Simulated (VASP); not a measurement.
# Tl (Fm-3m) in VASP: notebook

Runs on Tl. Level: r2SCAN. Tasks: single point.

Program: VASP 6.6.1. These are calculated values, not measurements. Logs are shortened: lines on timing, memory, paths and dates and some standing lists are left out, and cuts for length are marked.

### Step 1. The cell of the first run

It takes space group Fm-3m (No. 225, cubic). The conventional cell has a = 4.761 Å, b = 4.761 Å, c = 4.761 Å, α = 90.00°, β = 90.00°, γ = 90.00°. Within 4.4 Å of Tl (site symmetry m-3m) lie 12 Tl at 3.37 Å.

This isn't the form of Tl at room conditions, which is hcp.

### Step 2. Single point, r2SCAN

File POSCAR:

```
Tl
1.0
    0.0000000000      2.3806396396      2.3806396396
    2.3806396396      0.0000000000      2.3806396396
    2.3806396396      2.3806396396      0.0000000000
Tl
1
Direct
    0.0000000000      0.0000000000      0.0000000000
```

File INCAR.step1:

```
PREC     = Accurate       # precision mode
ENCUT    = 520            # plane-wave cutoff, eV
ISMEAR   = 0              # smearing method
SIGMA    = 0.1            # smearing width, eV
LREAL    = F              # projectors in reciprocal space
LASPH    = T              # aspherical terms in the spheres
NELM     = 80             # most SCF steps
NBANDS   = 12             # bands
GGA      = PE             # functional
ALGO     = Normal         # electronic algorithm
EDIFF    = 1E-4           # SCF threshold, eV
LWAVE    = T              # write WAVECAR
LCHARG   = F              # write CHGCAR
```

File INCAR.step2:

```
PREC     = Accurate       # precision mode
ENCUT    = 520            # plane-wave cutoff, eV
EDIFF    = 1E-7           # SCF threshold, eV
ISMEAR   = 0              # smearing method
SIGMA    = 0.1            # smearing width, eV
LREAL    = F              # projectors in reciprocal space
LASPH    = T              # aspherical terms in the spheres
NELM     = 80             # most SCF steps
ALGO     = Normal         # electronic algorithm
ISIF     = 2              # what is computed and relaxed
LWAVE    = F              # write WAVECAR
LCHARG   = F              # write CHGCAR
METAGGA  = R2SCAN         # meta-GGA
LMIXTAU  = T            
NBANDS   = 12             # bands
ISTART   = 1
```

File KPOINTS:

```
regular mesh
0
Gamma
  6 6 6
```

Potentials or basis: VASP PAW PBE potentials, release 64 (Tl_d).

On the command line:

```bash
$ cat potpaw_PBE.64/Tl_d/POTCAR > POTCAR
$ cp INCAR.step1 INCAR
$ mpirun -np 1 vasp_std > vasp.out
$ cp INCAR.step2 INCAR
$ mpirun -np 1 vasp_std > vasp.out
```

OUTCAR:

```text
PREC = Accurate
   ENCUT = 520
   EDIFF = 1E-7
   ISMEAR = 0
   LREAL = F
   LASPH = T
   NELM = 80
   ISIF = 2
   METAGGA = R2SCAN
   ISTART = 1

 ion  position               nearest neighbor table
   1  0.000  0.000  0.000-

  LATTYP: Found a face centered cubic cell.
 ALAT       =     4.7612792792

  Lattice vectors:

 A1 = (   0.0000000000,   2.3806396396,   2.3806396396)
 A2 = (   2.3806396396,   0.0000000000,   2.3806396396)
 A3 = (   2.3806396396,   2.3806396396,   0.0000000000)

Analysis of symmetry for initial positions (statically):
=====================================================================
 Subroutine PRICEL returns:
 Original cell was already a primitive cell.

 Routine SETGRP: Setting up the symmetry group for a
 face centered cubic supercell.

 Subroutine GETGRP returns: Found 48 space group operations
 (whereof 48 operations were pure point group operations)
 out of a pool of 48 trial point group operations.

The static configuration has the point symmetry O_h .

Analysis of symmetry for dynamics (positions and initial velocities):
=====================================================================
 Subroutine PRICEL returns:
 Original cell was already a primitive cell.

 Routine SETGRP: Setting up the symmetry group for a
 face centered cubic supercell.

 Subroutine GETGRP returns: Found 48 space group operations
 (whereof 48 operations were pure point group operations)
 out of a pool of 48 trial point group operations.

The dynamic configuration has the point symmetry O_h .

 Subroutine INISYM returns: Found 48 space group operations
 (whereof 48 operations are pure point group operations),
 and found     1 'primitive' translations

----------------------------------------------------------------------------------------

                                     Primitive cell

  volume of cell :      26.9843

  direct lattice vectors                    reciprocal lattice vectors
     0.000000000  2.380639640  2.380639640    -0.210027587  0.210027587  0.210027587
     2.380639640  0.000000000  2.380639640     0.210027587 -0.210027587  0.210027587
     2.380639640  2.380639640  0.000000000     0.210027587  0.210027587 -0.210027587

  length of vectors
     3.366732865  3.366732865  3.366732865     0.363778452  0.363778452  0.363778452

  position of ions in fractional coordinates (direct lattice)
     0.000000000  0.000000000  0.000000000

  ion indices of the primitive-cell ions
   primitive index   ion index
                 1           1

----------------------------------------------------------------------------------------

 KPOINTS: regular mesh

Automatic generation of k-mesh.
 Grid dimensions read from file:
 generate k-points for:    6    6    6

 Generating k-lattice:

  Cartesian coordinates                     Fractional coordinates (reciprocal lattice)
    -0.035004598  0.035004598  0.035004598     0.166666667  0.000000000  0.000000000
     0.035004598 -0.035004598  0.035004598     0.000000000  0.166666667  0.000000000
     0.035004598  0.035004598 -0.035004598     0.000000000  0.000000000  0.166666667

  Length of vectors
     0.060629742  0.060629742  0.060629742

  Shift w.r.t. Gamma in fractional coordinates (k-lattice)
     0.000000000  0.000000000  0.000000000

 Subroutine IBZKPT returns following result:
 ===========================================

 Found     16 irreducible k-points:

 Following reciprocal coordinates:
            Coordinates               Weight
  0.000000  0.000000  0.000000      1.000000
  0.166667  0.000000  0.000000      8.000000
  0.333333  0.000000  0.000000      8.000000
  0.500000  0.000000  0.000000      4.000000
  0.166667  0.166667  0.000000      6.000000
  0.333333  0.166667  0.000000     24.000000
[... 8 lines left out ...]
 -0.333333  0.333333  0.166667     24.000000
 -0.333333  0.500000  0.166667     12.000000
   k-points           NKPTS =     16   k-points in BZ     NKDIM =     16   number of bands    NBANDS=     12
   number of dos      NEDOS =    301   number of ions     NIONS =      1
   total plane-waves  NPLWV =  21952
   dimension x,y,z NGX =    28 NGY =   28 NGZ =   28
   dimension x,y,z NGXF=    56 NGYF=   56 NGZF=   56
   ions per type =               1
   NGX,Y,Z   is equivalent  to a cutoff of  13.83, 13.83, 13.83 a.u.
   NGXF,Y,Z  is equivalent  to a cutoff of  27.65, 27.65, 27.65 a.u.
 SYSTEM =  unknown system
   PREC   = accura    normal or accurate (medium, high low for compatibility)
   ISTART =      1    job   : 0-new  1-cont  2-samecut
   ICHARG =      0    charge: 1-file 2-atom 10-const
   ISPIN  =      1    spin polarized calculation?
   LNONCOLLINEAR =      F non collinear calculations
   LSORBIT =      F    spin-orbit coupling
   LASPH  =      T    aspherical Exc in radial PAW
   ENCUT  =  520.0 eV  38.22 Ry    6.18 a.u.   6.26  6.26  6.26*2*pi/ulx,y,z
   NELM   =     80;   NELMIN=  2; NELMDL=  0     # of ELM steps
   EDIFF  = 0.1E-06   stopping-criterion for ELM
   LREAL  =      F    real-space projection
   EDIFFG = 0.1E-05   stopping-criterion for IOM
   NSW    =      0    number of steps for IOM
   IBRION =     -1    ionic relax: 0-MD 1-quasi-New 2-CG
   NFREE  =      0    steps in history (QN), initial steepest desc. (CG)
   ISIF   =      2    stress and relaxation
   ISYM   =      2    0-nonsym 1-usesym 2-fastsym
   POTIM  = 0.5000    time-step for ionic-motion
   TEBEG  =    0.0;   TEEND  =   0.0 temperature during run
   PSTRESS=    0.0 pullay stress
   NELECT =      13.0000    total number of electrons
   NUPDOWN=      -1.0000    fix difference up-down
   EMIN   =  10.00;   EMAX   =-10.00  energy-range for DOS
   EFERMI =   0.00;   METHOD = LEGACY
   ISMEAR =     0;   SIGMA  =   0.10  broadening in eV -4-tet -1-fermi 0-gaus
   EFERMI_NEDOS =   21; number of points for ismear=-14 and -15
   IALGO  =     38    algorithm
   IMIX   =      4    mixing-type and parameters
     AMIX     =   0.40;   BMIX     =  1.00
     AMIX_MAG =   1.60;   BMIX_MAG =  1.00
  volume/ion in A,a.u.               =      26.98       182.10
  Fermi-wavevector in a.u.,A,eV,Ry     =   1.283371  2.425220 22.409362  1.647042
  Thomas-Fermi vector in A             =   2.415628
   LORBIT       =      0    0 simple, 1 ext, 2 COOP (PROOUT), +10 PAW based schemes
   METAGGA = R2SCAN    functional components
   LHFCALC =     F    Hartree Fock is set to
   AEXX    =    0.0000 exact exchange contribution
   IVDW    =     0    specifies the selected vdW correction
   LEPSILON=     F    determine dielectric tensor
   LRPA    =     F    only Hartree local field effects (RPA)
 non-spin polarized calculation
 Gauss-broadening in eV      SIGMA  =   0.10
  energy-cutoff  :      520.00
  volume of cell :       26.98
 maximum number of plane-waves:       745
 NGX is ok and might be reduce to    28
   NGX = 13   NGY = 13   NGZ = 13

 number of electron      13.0000002 magnetization

 Free energy of the ion-electron system (eV)
  ---------------------------------------------------
  ext. energy  EPLUGINS =         0.00000000
  ---------------------------------------------------
  free energy    TOTEN  =       -53.11618623 eV

  energy without entropy =      -53.11072785  energy(sigma->0) =      -53.11345704

 E-fermi :   7.0587     XC(G=0): -11.1533

 val. band max:        7.0201449159   @ k =   0.5000   0.3333   0.0000
 cond. band min:       7.2595891531   @ k =  -0.3333   0.3333   0.0000
 fundamental gap:      0.2394442371
 Fermi energy:         7.0586997135

 k-point     1 :       0.0000    0.0000    0.0000
  band No.  band energies     occupation
      1      -5.0897      2.00000
      2      -5.0897      2.00000
      3      -5.0897      2.00000
      4      -4.7587      2.00000
      5      -4.7587      2.00000
      6      -3.7046      2.00000
      7      18.3364      0.00000
      8      18.3364      0.00000
      9      18.3364      0.00000
     10      18.8718      0.00000
     11      23.1453      0.00000
     12      23.5381      0.00000

 k-point     2 :       0.1667    0.0000    0.0000
  band No.  band energies     occupation
      1      -5.1340      2.00000
      2      -5.0243      2.00000
      3      -5.0243      2.00000
      4      -4.7530      2.00000
      5      -4.7530      2.00000
      6      -3.0299      2.00000
      7      13.5592      0.00000
      8      17.7340      0.00000
      9      17.7340      0.00000
     10      18.8757      0.00000
     11      22.5902      0.00000
     12      23.6433      0.00000

 k-point     3 :       0.3333    0.0000    0.0000
  band No.  band energies     occupation
      1      -5.2768      2.00000
      2      -5.0377      2.00000
      3      -5.0377      2.00000
      4      -4.5854      2.00000
      5      -4.5854      2.00000
      6      -0.9491      2.00000
      7       7.7846      0.00000
      8      16.6138      0.00000
      9      16.6138      0.00000
     10      18.6051      0.00000
     11      21.3285      0.00000
     12      22.2791      0.00000
[... 166 lines left out ...]
 k-point    15 :      -0.3333    0.3333    0.1667
  band No.  band energies     occupation
      1      -5.1606      2.00000
      2      -5.0998      2.00000
      3      -4.8670      2.00000
      4      -4.7293      2.00000
      5      -4.4639      2.00000
      6       2.7540      2.00000
      7       6.0366      2.00000
      8       9.4838      0.00000
      9      11.5941      0.00000
     10      19.6435      0.00000
     11      22.0897      0.00000
     12      24.9623      0.00000

 k-point    16 :      -0.3333    0.5000    0.1667
  band No.  band energies     occupation
      1      -5.2809      2.00000
      2      -5.2348      2.00000
      3      -4.7244      2.00000
      4      -4.6203      2.00000
      5      -4.3850      2.00000
      6       3.5843      2.00000
      7       6.2785      2.00000
      8       9.1371      0.00000
      9       9.8857      0.00000
     10      19.3961      0.00000
     11      20.0060      0.00000
     12      25.2765      0.00000

------------------------ aborting loop because EDIFF is reached ----------------------------------------

  FORCE on cell =-STRESS in cart. coord.  units (eV):
  Direction    XX          YY          ZZ          XY          YZ          ZX
  --------------------------------------------------------------------------------------
  -------------------------------------------------------------------------------------
  Total        0.7870808      0.7870808      0.7870808      0.0000000      0.0000000     -0.0000000
  in kB       46.7324895     46.7324895     46.7324895      0.0000000      0.0000000     -0.0000000
  external PRESSURE =      46.7324895 kB  Pullay stress =       0.0000000 kB

 VOLUME and BASIS-vectors are now :
 -----------------------------------------------------------------------------
  energy-cutoff  :      520.00
  volume of cell :       26.98
      direct lattice vectors                 reciprocal lattice vectors
     0.000000000  2.380639640  2.380639640    -0.210027587  0.210027587  0.210027587
     2.380639640  0.000000000  2.380639640     0.210027587 -0.210027587  0.210027587
     2.380639640  2.380639640  0.000000000     0.210027587  0.210027587 -0.210027587

 POSITION                                       TOTAL-FORCE (eV/Angst)
 -----------------------------------------------------------------------------------
      0.00000      0.00000      0.00000         0.000000      0.000000      0.000000
 -----------------------------------------------------------------------------------
    total drift:                               -0.000000     -0.000000     -0.000000

  FREE ENERGIE OF THE ION-ELECTRON SYSTEM (eV)
  ---------------------------------------------------
  free  energy   TOTEN  =       -53.1161862293 eV

  energy  without entropy=      -53.1107278493  energy(sigma->0) =      -53.11345704
```

Run time: 58 s. Hardware: 1 thread of Intel Xeon 8259CL, shared host; peak memory 0.16 GiB.

What came out:

```yaml
Free_energy: -53.1162 eV
Pressure: 4.7 GPa
Band_gap_on_the_k_mesh: zero (an odd number of electrons rules out a gap without spin polarisation)
```

Caveat: the k points lie up to 0.38 Å⁻¹ apart, too coarse for converged energies and pressures of a metal; the PAW data sets were made with another functional, which shifts forces and pressure a little; spin-orbit coupling is left out, which moves the levels of the heavy elements.

### Step 3. Single point, r2SCAN

This run uses another cell than the first one, of 29.82 Å³/atom.

File POSCAR:

```
Tl
1.0
    0.0000000000      2.4612498695      2.4612498695
    2.4612498695      0.0000000000      2.4612498695
    2.4612498695      2.4612498695      0.0000000000
Tl
1
Direct
    0.0000000000      0.0000000000      0.0000000000
```

File INCAR.step1:

```
SYSTEM = Tl
ALGO = Normal
EDIFF = 1E-4
ENCUT = 520
GGA = PE
ISMEAR = 0
LASPH = .TRUE.
LCHARG = .FALSE.
LREAL = .FALSE.
LWAVE = .TRUE.
NBANDS = 12
NELM = 60
PREC = Accurate
SIGMA = 0.1
```

File INCAR.step2:

```
SYSTEM = Tl
ALGO = Normal
EDIFF = 1E-7
ENCUT = 520
ISIF = 2
ISMEAR = 0
ISTART = 1
LASPH = .TRUE.
LCHARG = .FALSE.
LMIXTAU = .TRUE.
LREAL = .FALSE.
LWAVE = .FALSE.
METAGGA = R2SCAN
NBANDS = 12
NELM = 60
PREC = Accurate
SIGMA = 0.1
```

File KPOINTS:

```
k-points
0
G
  14 14 14
  0 0 0
```

Potentials or basis: VASP PAW PBE potentials, release 64 (Tl_d).

On the command line:

```bash
$ cat potpaw_PBE.64/Tl_d/POTCAR > POTCAR
$ cp INCAR.step1 INCAR
$ mpirun -np 1 vasp_std > vasp.out
$ cp INCAR.step2 INCAR
$ mpirun -np 1 vasp_std > vasp.out
```

Run time: 3.4 min. Hardware: 1 thread of Intel Xeon 8259CL, shared host; peak memory 0.19 GiB.

Results (log left out):

```yaml
Free_energy: -53.1593 eV
Pressure: 0.0 GPa
Band_gap_on_the_k_mesh: zero (an odd number of electrons rules out a gap without spin polarisation)
```

Levels at points of the mesh, in eV from the Fermi level:
```tsv
k point	band 3	band 4	band 5	band 6	band 7	band 8	band 9	band 10
(0.00, 0.00, 0.00)	-12.12	-11.86	-11.86	-10.16	10.25	10.25	10.25	11.55
(0.50, 0.00, 0.00)	-12.11	-11.63	-11.63	-5.60	-2.78	8.19	8.19	10.96
(0.50, 0.50, 0.00)	-11.65	-11.57	-11.57	-3.92	-1.74	4.11	4.11	7.79
```

Caveat: the PAW data sets were made with another functional, which shifts forces and pressure a little; spin-orbit coupling is left out, which moves the levels of the heavy elements.

The gap in the log of VASP goes by the Fermi energy; the results here count the filled bands.